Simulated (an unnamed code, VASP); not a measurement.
# Two plane-wave programs on MgSe

```
Mg Se
1.0
     0.00000    2.93563    2.93563
     2.93563    0.00000    2.93563
     2.93563    2.93563    0.00000
Mg Se
1 1
Direct
  0.00000 0.00000 0.00000
  0.25000 0.25000 0.25000
```

Alike in both runs: functional LDA; k mesh 8 × 8 × 8; occupations gaussian, width 0.02 eV; no spin polarisation.

The unnamed code relaxed the structure, and its values are those at the end. VASP's run is a single point on that final structure, the one shown.

```csv
,VASP,unnamed code
version,VASP 6.6.1,unnamed code
potentials or method,"VASP PAW LDA potentials, release 64 (Mg, Se), cutoff 600 eV","scalar-relativistic, plane waves, PAW"
valence electrons in the cell,8,26
```

|  | VASP | unnamed code | unnamed code less VASP |
| --- | --- | --- | --- |
| gap on the k mesh at the Fermi level (eV) | 2.57 | 2.55 | -0.018 |
| least direct gap on the mesh (eV) | 2.57 | 2.55 | -0.018 |
| pressure (GPa) | -0.2 | 0.0 | +0.16 |

The unnamed code warns that its potentials were made for another functional, while VASP's fit it. LDA's correlation is that of Perdew and Zunger in VASP and of Perdew and Wang (1992) in the unnamed code. VASP's potentials hold 8 valence electrons a cell and the unnamed code's 26, so a difference there can come from the potentials and not from the codes.

Cost of the runs:

- unnamed code: 2.9 s of wall time on 4 threads of an Intel Xeon Platinum 8488C (Sapphire Rapids), started by `dft run input.yaml --threads 4 --pin off --max-ram 10240MiB --backend cpu --events-out ev --progress --plain --runs-dir out`.

Each run was timed once on a host shared with other jobs, which can slow it. The unnamed code's time covers its whole relaxation, of 4 steps. The unnamed code was a development build. These times show the scale of the cost.
